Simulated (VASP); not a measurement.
Write the native input for VASP 6.6.1 that does the following.

```
Task                                : relaxation of the atoms
Functional                          : PBE
Potentials or basis                 : VASP PAW PBE potentials, release 64 (Mg, Si)
Cutoff                              : 520 eV
k mesh                              : 9 × 9 × 1
Occupations                         : gaussian, width 0.1 eV
Spin                                : no spin polarisation
Dipole correction                   : yes
Atoms held fixed (from 0)           : [0, 1, 2, 3]
Further INCAR settings              : ALGO = Normal; EDIFF = 1e-07; IBRION = 2; EDIFFG = -0.025; NSW = 36
Atoms held along some axes (from 0) : atom 4 along a and b
```

The structure of Mg4Si lies in POSCAR:

```
Mg4Si
1.0
    3.2100692859      0.0000000000      0.0000000000
   -1.6050346429      2.7800015495      0.0000000000
    0.0000000000      0.0000000000     23.2147784313
Mg Si
4 1
Selective dynamics
Direct
    0.6666666667      0.3333333333      0.1723040352  F F F
    0.3333333333      0.6666666667      0.2829644272  F F F
    0.6666666667      0.3333333333      0.3920793237  F F F
    0.3333333333      0.6666666667      0.5046258988  F F F
    0.6666666667      1.3333333333      0.5828770621  F F T
```

These files were run (other wordings do the same):

INCAR

```
PREC     = Accurate       # precision mode
ENCUT    = 520            # plane-wave cutoff, eV
EDIFF    = 1E-7           # SCF threshold, eV
ISMEAR   = 0              # smearing method
SIGMA    = 0.1            # smearing width, eV
LREAL    = F              # projectors in reciprocal space
LASPH    = T              # aspherical terms in the spheres
NELM     = 80             # most SCF steps
ALGO     = Normal         # electronic algorithm
ISIF     = 2              # what is computed and relaxed
LWAVE    = F              # write WAVECAR
LCHARG   = F              # write CHGCAR
LDIPOL   = T            
IDIPOL   = 3            
DIPOL    = 0.5 0.5 0.387
GGA      = PE             # functional
IBRION   = 2              # ionic algorithm
NSW      = 36             # ionic steps
EDIFFG   = -0.025         # ionic threshold
```

KPOINTS

```
Automatic mesh
0
Gamma
  9 9 1
```

Potentials or basis: VASP PAW PBE potentials, release 64 (Mg, Si).

The run is started by

```console
$ cat potpaw_PBE.64/Mg/POTCAR potpaw_PBE.64/Si/POTCAR > POTCAR
$ mpirun -np 1 vasp_std > vasp.out
```

Results of the run:

```yaml
Energy_gained_by_relaxing: 41.5 meV/atom
Ionic_steps: 5
Band_gap_on_the_k_mesh: zero (bands 6 and 7 overlap by 0.21 eV)
```

Run time: 2.8 min on 1 thread of Intel Xeon 8481C, with other jobs on the host, peak memory 0.32 GiB.
